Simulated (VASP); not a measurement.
# Si7SnO15 (a cell with a defect) in VASP: notebook

Aim: see how the results for Si7SnO15 (a cell with a defect) move with the level of theory and the settings. Levels: PBE, LDA. Tasks: single point.

Program: VASP 6.6.1. These are calculated values, not measurements. Logs are shortened: lines on timing, memory, paths and dates and some standing lists are left out, and cuts for length are marked.

## (1) The cell of the first run

The cell holds a defect, 23 atoms: a = 8.726 Å, b = 8.726 Å, c = 7.186 Å, α = 65.69°, β = 65.69°, γ = 48.63°.

## (2) Single point, PBE

The input, INCAR:

```
  ALGO = Normal
  EDIFF = 1E-6
  ENCUT = 520
  GGA = PE
  GGA_COMPAT = F
  ISIF = 2
  ISMEAR = -1
  LASPH = T
  LCHARG = F
  LREAL = F
  LWAVE = F
  NBANDS = 83
  NELECT = 130.0
  NELM = 120
  PREC = Accurate
  SIGMA = 0.01
```

The input, KPOINTS:

```
Automatic mesh
0
Gamma
  1 1 1
  0.25 0.25 0.25
```

The input, POSCAR:

```
Si7SnO15
1.0
    0.0000000000      5.0813926900      7.0944098900
    5.0813926900      0.0000000000      7.0944098900
    5.0813926900      5.0813926900      0.0000000000
Si Sn O
7 1 15
Direct
    0.2530730172      0.2465180632      0.4495879568
    0.7270840790      0.7527601251      0.9503805411
   -0.0479317200      0.7175335402      0.2219345572
    0.5700355649      0.1594356195      0.6142178420
    0.4022793567      0.8483206709      0.3475449374
    0.9568262301      0.3060449686      0.8945357821
   -0.0064887650      0.0092541225      0.3255433314
    0.6260571014      0.4131970565      0.6826706204
    0.1293042058      0.2179633159      0.6867252917
    0.5254551911      0.7765769862      0.1240334971
    0.9342525862      0.8780430600      0.2922678939
    0.4471545863      0.2380930493      0.4411099763
    0.8355929004      0.8002481998      1.0466808695
    0.1948057227      0.8509905287      0.4333413493
    0.7527969455      0.3250269437      0.9039609127
    0.0409946611      0.1411537867      0.1064479232
    0.5664770866      0.6781449763      0.5100033609
    0.3352894929      0.0760475643      0.3302960494
    0.8988260544      0.5254831800      0.8924796023
    0.4450667142      0.3300111742      0.7608058423
    0.7813623128      0.1672871755      0.4883626739
    0.0878979488      0.4789031944      0.3176839166
    0.6563407811      0.9239178021      0.7377210626
```

Potentials or basis: VASP PAW PBE potentials, release 64 (Si, Sn_d, O).

Started as:

```console
cat potpaw_PBE.64/Si/POTCAR potpaw_PBE.64/Sn_d/POTCAR potpaw_PBE.64/O/POTCAR > POTCAR
mpirun -np 1 vasp_std > vasp.out
```

OUTCAR:

```text
EDIFF = 1E-6
   ENCUT = 520
   GGA = PE
   ISIF = 2
   ISMEAR = -1
   LASPH = T
   LREAL = F
   NELECT = 130.0
   NELM = 120
   PREC = Accurate

 ion  position               nearest neighbor table
   1  0.253  0.247  0.450-  18 1.61   9 1.62  12 1.62  22 1.66   4 2.97   5 3.10
   2  0.727  0.753  0.950-  19 1.61  10 1.62  23 1.62  13 1.69   5 3.01   4 3.09   3 3.10   6 3.11

   3  0.952  0.718  0.222-  22 1.56  11 1.57  13 1.57   2 3.10
   4  0.570  0.159  0.614-  23 1.61  12 1.61  20 1.65  21 1.72   8 2.81   1 2.97   7 3.03   2 3.09

   5  0.402  0.848  0.348-  18 1.62  10 1.63  14 1.64  17 1.66   7 2.90   2 3.01   1 3.10   8 3.25

   6  0.957  0.306  0.895-  19 1.62  16 1.63   9 1.63  15 1.65   7 3.09   2 3.11   8 3.23
   7  0.994  0.009  0.326-  16 1.61  14 1.62  11 1.66  21 1.69   5 2.90   4 3.03   6 3.09
   8  0.626  0.413  0.683-  15 1.91  17 1.93  20 1.95  21 2.34   4 2.81   6 3.23   5 3.25
   9  0.129  0.218  0.687-   1 1.62   6 1.63
  10  0.525  0.777  0.124-   2 1.62   5 1.63
  11  0.934  0.878  0.292-   3 1.57   7 1.66
  12  0.447  0.238  0.441-   4 1.61   1 1.62
  13  0.836  0.800  0.047-   3 1.57   2 1.69
  14  0.195  0.851  0.433-   7 1.62   5 1.64
  15  0.753  0.325  0.904-   6 1.65   8 1.91
  16  0.041  0.141  0.106-   7 1.61   6 1.63
  17  0.566  0.678  0.510-   5 1.66   8 1.93
  18  0.335  0.076  0.330-   1 1.61   5 1.62
  19  0.899  0.525  0.892-   2 1.61   6 1.62
  20  0.445  0.330  0.761-   4 1.65   8 1.95
  21  0.781  0.167  0.488-   7 1.69   4 1.72   8 2.34
  22  0.088  0.479  0.318-   3 1.56   1 1.66
  23  0.656  0.924  0.738-   4 1.61   2 1.62

  LATTYP: Found a body centered tetragonal cell.
 ALAT       =     7.1861744579
 C/A-ratio  =     1.9744608015

  Lattice vectors:

 A1 = (  -5.0813926900,   0.0000000000,   7.0944098900)
 A2 = (   5.0813926900,   0.0000000000,   7.0944098900)
 A3 = (   0.0000000000,   5.0813926900,  -7.0944098900)

Analysis of symmetry for initial positions (statically):
=====================================================================
 Subroutine PRICEL returns:
 Original cell was already a primitive cell.

 Routine SETGRP: Setting up the symmetry group for a
 body centered tetragonal supercell.

 Subroutine GETGRP returns: Found  1 space group operations
 (whereof  1 operations were pure point group operations)
 out of a pool of 16 trial point group operations.

The static configuration has the point symmetry C_1 .

Analysis of symmetry for dynamics (positions and initial velocities):
=====================================================================
 Subroutine PRICEL returns:
 Original cell was already a primitive cell.

 Routine SETGRP: Setting up the symmetry group for a
 body centered tetragonal supercell.

 Subroutine GETGRP returns: Found  1 space group operations
 (whereof  1 operations were pure point group operations)
 out of a pool of 16 trial point group operations.

The dynamic configuration has the point symmetry C_1 .

 Subroutine INISYM returns: Found  1 space group operations
 (whereof  1 operations are pure point group operations),
 and found     1 'primitive' translations

----------------------------------------------------------------------------------------

                                     Primitive cell

  volume of cell :     366.3632

  direct lattice vectors                    reciprocal lattice vectors
     0.000000000  5.081392690  7.094409890    -0.098398221  0.098398221  0.070478025
     5.081392690  0.000000000  7.094409890     0.098398221 -0.098398221  0.070478025
     5.081392690  5.081392690  0.000000000     0.098398221  0.098398221 -0.070478025

  length of vectors
     8.726465685  8.726465685  7.186174458     0.155985806  0.155985806  0.155985806

  position of ions in fractional coordinates (direct lattice)
     0.253073017  0.246518063  0.449587957
     0.727084079  0.752760125  0.950380541
     0.952068280  0.717533540  0.221934557
     0.570035565  0.159435620  0.614217842
     0.402279357  0.848320671  0.347544937
     0.956826230  0.306044969  0.894535782
[... 15 lines left out ...]
     0.087897949  0.478903194  0.317683917
     0.656340781  0.923917802  0.737721063

  ion indices of the primitive-cell ions
   primitive index   ion index
                 1           1
                 2           2
                 3           3
                 4           4
                 5           5
                 6           6
[... 15 lines left out ...]
                22          22
                23          23

----------------------------------------------------------------------------------------

 KPOINTS: Automatic mesh

Automatic generation of k-mesh.
 Grid dimensions read from file:
 generate k-points for:    1    1    1

 Generating k-lattice:

  Cartesian coordinates                     Fractional coordinates (reciprocal lattice)
    -0.098398221  0.098398221  0.070478025     1.000000000  0.000000000  0.000000000
     0.098398221 -0.098398221  0.070478025     0.000000000  1.000000000  0.000000000
     0.098398221  0.098398221 -0.070478025    -0.000000000 -0.000000000  1.000000000

  Length of vectors
     0.155985806  0.155985806  0.155985806

  Shift w.r.t. Gamma in fractional coordinates (k-lattice)
     0.250000000  0.250000000  0.250000000

 Subroutine IBZKPT returns following result:
 ===========================================

 Found      4 irreducible k-points:

 Following reciprocal coordinates:
            Coordinates               Weight
  0.250000  0.250000  0.250000      2.000000
  0.250000 -0.000000  0.000000      2.000000
 -0.000000 -0.000000 -0.250000      2.000000
 -0.000000  0.250000  0.000000      2.000000
   k-points           NKPTS =      4   k-points in BZ     NKDIM =      4   number of bands    NBANDS=     83
   number of dos      NEDOS =    301   number of ions     NIONS =     23
   total plane-waves  NPLWV = 264600
   dimension x,y,z NGX =    70 NGY =   70 NGZ =   54
   dimension x,y,z NGXF=   140 NGYF=  140 NGZF=  108
   ions per type =               7   1  15
   NGX,Y,Z   is equivalent  to a cutoff of  13.34, 13.34, 12.49 a.u.
   NGXF,Y,Z  is equivalent  to a cutoff of  26.67, 26.67, 24.98 a.u.
 SYSTEM =  unknown system
   PREC   = accura    normal or accurate (medium, high low for compatibility)
   ISTART =      0    job   : 0-new  1-cont  2-samecut
   ICHARG =      2    charge: 1-file 2-atom 10-const
   ISPIN  =      1    spin polarized calculation?
   LNONCOLLINEAR =      F non collinear calculations
   LSORBIT =      F    spin-orbit coupling
   LASPH  =      T    aspherical Exc in radial PAW
   ENCUT  =  520.0 eV  38.22 Ry    6.18 a.u.  16.23 16.23 13.36*2*pi/ulx,y,z
   NELM   =    120;   NELMIN=  2; NELMDL= -5     # of ELM steps
   EDIFF  = 0.1E-05   stopping-criterion for ELM
   LREAL  =      F    real-space projection
   EDIFFG = 0.1E-04   stopping-criterion for IOM
   NSW    =      0    number of steps for IOM
   IBRION =     -1    ionic relax: 0-MD 1-quasi-New 2-CG
   NFREE  =      0    steps in history (QN), initial steepest desc. (CG)
   ISIF   =      2    stress and relaxation
   ISYM   =      2    0-nonsym 1-usesym 2-fastsym
   POTIM  = 0.5000    time-step for ionic-motion
   TEBEG  =    0.0;   TEEND  =   0.0 temperature during run
   PSTRESS=    0.0 pullay stress
   NELECT =     130.0000    total number of electrons
   NUPDOWN=      -1.0000    fix difference up-down
   EMIN   =  10.00;   EMAX   =-10.00  energy-range for DOS
   EFERMI =   0.00;   METHOD = LEGACY
   ISMEAR =    -1;   SIGMA  =   0.01  broadening in eV -4-tet -1-fermi 0-gaus
   EFERMI_NEDOS =   21; number of points for ismear=-14 and -15
   IALGO  =     38    algorithm
   IMIX   =      4    mixing-type and parameters
     AMIX     =   0.40;   BMIX     =  1.00
     AMIX_MAG =   1.60;   BMIX_MAG =  1.00
  volume/ion in A,a.u.               =      15.93       107.49
  Fermi-wavevector in a.u.,A,eV,Ry     =   1.159005  2.190202 18.276609  1.343293
  Thomas-Fermi vector in A             =   2.295602
   LORBIT       =      0    0 simple, 1 ext, 2 COOP (PROOUT), +10 PAW based schemes
   GGA     = PE    functional components
   LHFCALC =     F    Hartree Fock is set to
   AEXX    =    0.0000 exact exchange contribution
   IVDW    =     0    specifies the selected vdW correction
   LEPSILON=     F    determine dielectric tensor
   LRPA    =     F    only Hartree local field effects (RPA)
 non-spin polarized calculation
  energy-cutoff  :      520.00
  volume of cell :      366.36
 maximum number of plane-waves:      9873
 NGX is ok and might be reduce to    70
   NGX = 33   NGY = 33   NGZ = 27

 number of electron     129.9999992 magnetization

 Free energy of the ion-electron system (eV)
  ---------------------------------------------------
  ext. energy  EPLUGINS =         0.00000000
  ---------------------------------------------------
  free energy    TOTEN  =      -177.46151627 eV

  energy without entropy =     -177.46151627  energy(sigma->0) =     -177.46151627

 E-fermi :   0.0184     XC(G=0):  -8.0311

 val. band max:       -0.2592003220   @ k =   0.2500  -0.0000   0.0000
 cond. band min:       2.9254864407   @ k =  -0.0000  -0.0000  -0.2500
 fundamental gap:      3.1846867627
 Fermi energy:         0.0184050156

 k-point     1 :       0.2500    0.2500    0.2500
  band No.  band energies     occupation
      1     -20.8048      2.00000
      2     -20.7569      2.00000
      3     -20.6946      2.00000
      4     -20.4185      2.00000
      5     -20.3375      2.00000
      6     -19.5448      2.00000
[... 69 lines left out ...]
     76       9.1581      0.00000
     77       9.2330      0.00000

 k-point     2 :       0.2500   -0.0000    0.0000
  band No.  band energies     occupation
      1     -20.8047      2.00000
      2     -20.7568      2.00000
      3     -20.6946      2.00000
      4     -20.4186      2.00000
      5     -20.3375      2.00000
      6     -19.5543      2.00000
[... 69 lines left out ...]
     76       9.0573      0.00000
     77       9.2793      0.00000

 k-point     3 :      -0.0000   -0.0000   -0.2500
  band No.  band energies     occupation
      1     -20.8045      2.00000
      2     -20.7570      2.00000
      3     -20.6947      2.00000
      4     -20.4184      2.00000
      5     -20.3375      2.00000
      6     -19.5575      2.00000
[... 69 lines left out ...]
     76       9.1545      0.00000
     77       9.2514      0.00000

 k-point     4 :      -0.0000    0.2500    0.0000
  band No.  band energies     occupation
      1     -20.8044      2.00000
      2     -20.7568      2.00000
      3     -20.6951      2.00000
      4     -20.4187      2.00000
      5     -20.3376      2.00000
      6     -19.5456      2.00000
[... 69 lines left out ...]
     76       9.0863      0.00000
     77       9.2025      0.00000
 [bands above 77 left out]

------------------------ aborting loop because EDIFF is reached ----------------------------------------

  FORCE on cell =-STRESS in cart. coord.  units (eV):
  Direction    XX          YY          ZZ          XY          YZ          ZX
  --------------------------------------------------------------------------------------
  -------------------------------------------------------------------------------------
  Total      -16.6706114    -12.1521076    -11.1309516     -0.0653742      0.4953770     -0.4583165
  in kB      -72.9038262    -53.1435300    -48.6778165     -0.2858939      2.1663799     -2.0043070
  external PRESSURE =     -58.2417242 kB  Pullay stress =       0.0000000 kB

 VOLUME and BASIS-vectors are now :
 -----------------------------------------------------------------------------
  energy-cutoff  :      520.00
  volume of cell :      366.36
      direct lattice vectors                 reciprocal lattice vectors
     0.000000000  5.081392690  7.094409890    -0.098398221  0.098398221  0.070478025
     5.081392690  0.000000000  7.094409890     0.098398221 -0.098398221  0.070478025
     5.081392690  5.081392690  0.000000000     0.098398221  0.098398221 -0.070478025

 POSITION                                       TOTAL-FORCE (eV/Angst)
 -----------------------------------------------------------------------------------
      3.53719      3.57050      3.54430         0.001911     -0.059863      0.019071
      8.65433      8.52386     10.49862        -0.021622     -0.007568      0.039839
      4.77381      5.96557     11.84484         0.004248     -0.001346      0.018192
      3.93124      6.01766      5.17517        -0.028949     -0.008342     -0.019337
      6.07666      3.81015      8.87227        -0.018031     -0.014340     -0.005119
      6.10062      9.40750      8.95933        -0.018057      0.030220      0.038640
[... 15 lines left out ...]
      4.04777      2.06092      4.02112        -0.014532      0.056008     -0.016132
      8.44344      7.08378     11.21100         0.023308      0.009161      0.002672
 -----------------------------------------------------------------------------------
    total drift:                                0.000464      0.001176     -0.000012

  FREE ENERGIE OF THE ION-ELECTRON SYSTEM (eV)
  ---------------------------------------------------
  free  energy   TOTEN  =      -177.4615162689 eV

  energy  without entropy=     -177.4615162689  energy(sigma->0) =     -177.46151627
```

It took 6.5 min on 1 thread of Intel Xeon 8481C, shared host; peak memory 0.63 GiB.

What came out:

```
Free energy   : -177.4615 eV
Largest force : 0.064 eV/Å
```

Forces on the atoms (eV/Å):
```
Si   0.002 -0.060  0.019
Si  -0.022 -0.008  0.040
Si   0.004 -0.001  0.018
Si  -0.029 -0.008 -0.019
Si  -0.018 -0.014 -0.005
Si  -0.018  0.030  0.039
Si  -0.008 -0.014 -0.061
Sn   0.007  0.000 -0.001
O    0.018 -0.005  0.008
O    0.011  0.001  0.001
O    0.014  0.007  0.048
O   -0.007 -0.003 -0.013
O   -0.016 -0.025 -0.043
O    0.009  0.027  0.001
O    0.005  0.025 -0.007
O    0.014 -0.017 -0.011
O   -0.003  0.005  0.031
O   -0.005  0.006 -0.006
O   -0.007 -0.011 -0.007
O    0.054 -0.012 -0.032
O   -0.013  0.010  0.015
O   -0.015  0.056 -0.016
O    0.023  0.009  0.003
```

Caveat: the cell carries a net charge on a neutralising background, which shifts energy and pressure; the cell is charged against a uniform background, so pressure and absolute levels hang on convention; spin-orbit coupling is left out, which moves the levels of the heavy elements.

## (3) Single point, LDA

The input, INCAR:

```
PREC = Accurate
ENCUT = 520
EDIFF = 1E-6
ISMEAR = -1
SIGMA = 0.01
LREAL = F
LASPH = T
NELM = 120
ALGO = Normal
ISIF = 2
LWAVE = F
LCHARG = F
GGA = CA
NBANDS = 83
GGA_COMPAT = F
```

KPOINTS is that of step 2.

The input, POSCAR:

```
Si7SnO15
1.0
    0.0000000000      5.0813926900      7.0944098900
    5.0813926900      0.0000000000      7.0944098900
    5.0813926900      5.0813926900      0.0000000000
Si Sn O
7 1 15
Direct
    0.2370724300      0.2624351300      0.4934494000
    0.7298517700      0.7723022700      0.9975959400
    0.1140043600      0.6336879200      0.1099599500
    0.6258085900      0.1336149000      0.5987642700
    0.3925253800      0.8644217800      0.3830629500
    0.8894252400      0.3583874000      0.8975652600
    0.0308077400     -0.0183561300      0.2549168000
    0.5401199800      0.4204959700      0.7364531000
    0.0136271200      0.3628217200      0.6543553000
    0.4928494400      0.8957935100      0.1324263900
    1.1167905400      0.7645589600      0.2162231500
    0.3914479000      0.2593504900      0.5721918500
    0.8708162600      0.7615899600      1.1018303600
    0.1630229700      0.9289603600      0.4053569800
    0.6812522200      0.3850496300      0.9220950900
    0.0481106600      0.1348088900      0.0354647100
    0.5552550000      0.6266932400      0.4873546000
    0.3530050400      0.0227694900      0.4908759200
    0.8304438000      0.5412776100      0.9831532700
    0.2488736100      0.6118346800      0.8757851700
    0.7847544800      0.1069127700      0.3756922900
    0.2031415000      0.4021987100      0.2607981400
    0.7193498500      0.9127190100      0.7597064100
```

Potentials or basis: VASP PAW LDA potentials, release 64 (Si, Sn_d, O).

Started as:

```console
cat potpaw_LDA.64/Si/POTCAR potpaw_LDA.64/Sn_d/POTCAR potpaw_LDA.64/O/POTCAR > POTCAR
mpirun -np 1 vasp_std > vasp.out
```

It took 4.4 min on 1 thread of Intel Xeon 8481C, shared host; peak memory 0.47 GiB.

The run converged. Its results:

```yaml
Free_energy: -191.8984 eV
Pressure: -4.0 GPa
Largest_force: 0.461 eV/Å
Band_gap_on_the_k_mesh: 4.73 eV
```

Forces on the atoms (eV/Å):
```
Si  -0.006 -0.007 -0.010
Si   0.021  0.022  0.000
Si   0.040  0.026 -0.013
Si  -0.173 -0.110 -0.106
Si   0.028 -0.013  0.028
Si   0.012  0.048  0.041
Si  -0.014  0.021  0.004
Sn   0.356 -0.114  0.270
O   -0.042  0.322 -0.019
O   -0.065  0.393 -0.052
O    0.051 -0.298 -0.013
O   -0.280  0.075 -0.087
O   -0.373  0.014 -0.044
O   -0.307 -0.130  0.189
O   -0.276 -0.148  0.187
O    0.254 -0.153 -0.244
O    0.273 -0.093 -0.229
O   -0.030 -0.334  0.039
O   -0.045 -0.227  0.021
O   -0.047  0.360 -0.044
O    0.021  0.306 -0.030
O    0.308  0.051  0.094
O    0.294 -0.011  0.018
```

Stress tensor (GPa, compression positive):
```
-5.02  0.16  0.05
 0.16 -4.15  0.24
 0.05  0.24 -2.78
```

Levels at points of the mesh, in eV from the valence-band top:
```tsv
k point	band 62	band 63	band 64	band 65	band 66	band 67	band 68	band 69	band 70	band 71
(0.25, 0.25, 0.25)	-0.64	-0.56	-0.39	-0.33	-0.02	4.73	5.60	5.91	6.19	7.85
```

Caveat: spin-orbit coupling is left out, which moves the levels of the heavy elements.

[end of part 1 of 2]
